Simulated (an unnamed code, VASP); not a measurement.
# Two plane-wave programs on SbS2NF6

```xyz
10
Lattice="4.7814 -3.4203 -0.0168 4.7814 3.4203 -0.0168 -0.1760 0.0000 5.4023" Properties=species:S:1:pos:R:3 pbc="T T T"
Sb    0.0000    0.0000    0.0000
S     6.0598    0.0000    3.3015
S     3.3271    0.0000    2.0673
N     4.6934    0.0000    2.6844
F     0.9936    0.0000    3.9009
F     8.3933    0.0000    1.4679
F     5.8552    2.0777    0.8158
F     3.5317    2.0777    4.5530
F     3.5317   -2.0777    4.5530
F     5.8552   -2.0777    0.8158
```

Alike in both runs: functional PBEsol; k mesh 4 × 4 × 4; occupations gaussian, width 0.02 eV; no spin polarisation.

The unnamed code relaxed the structure, and its values are those at the end. VASP's run is a single point on that final structure, the one shown.

```csv
,VASP,unnamed code
version,VASP 6.6.1,unnamed code
potentials or method,"VASP PAW PBE potentials, release 64 (Sb_d_GW, S, N, F)","scalar-relativistic, plane waves, PAW"
plane-wave cutoff (eV),700,420
valence electrons in the cell,74,74
```

|  | VASP | unnamed code | unnamed code less VASP |
| --- | --- | --- | --- |
| gap on the k mesh at the Fermi level (eV) | 2.60 | 2.59 | -0.016 |
| least direct gap on the mesh (eV) | 2.60 | 2.59 | -0.016 |
| pressure (GPa) | -0.3 | 0.0 | +0.28 |
| rms of the force components (eV/Å) | 0.132 | 0.002 | -0.1307 |

VASP's potentials were made for PBE, not for PBEsol. One of these differences is far larger than is usual between the two programs; its cause wasn't traced.

Spin-orbit coupling is off throughout.

Cost of the runs:

|  | unnamed code | VASP |
| --- | --- | --- |
| wall time | 269 s | not given |
| run on | 1 thread | 1 core |
| processor | Arm Neoverse N1 | Intel Xeon Platinum 8488C (Sapphire Rapids) |
| launch command | `dft run input.yaml --threads 1 --pin off --max-ram 2560MiB --backend cpu --events-out ev --progress --plain --runs-dir out` | `mpirun -np 1 vasp_std > vasp.out` |

Each run was timed once on a host shared with other jobs, which can slow it. The unnamed code's time covers its whole relaxation, of 12 steps. The unnamed code was a development build.
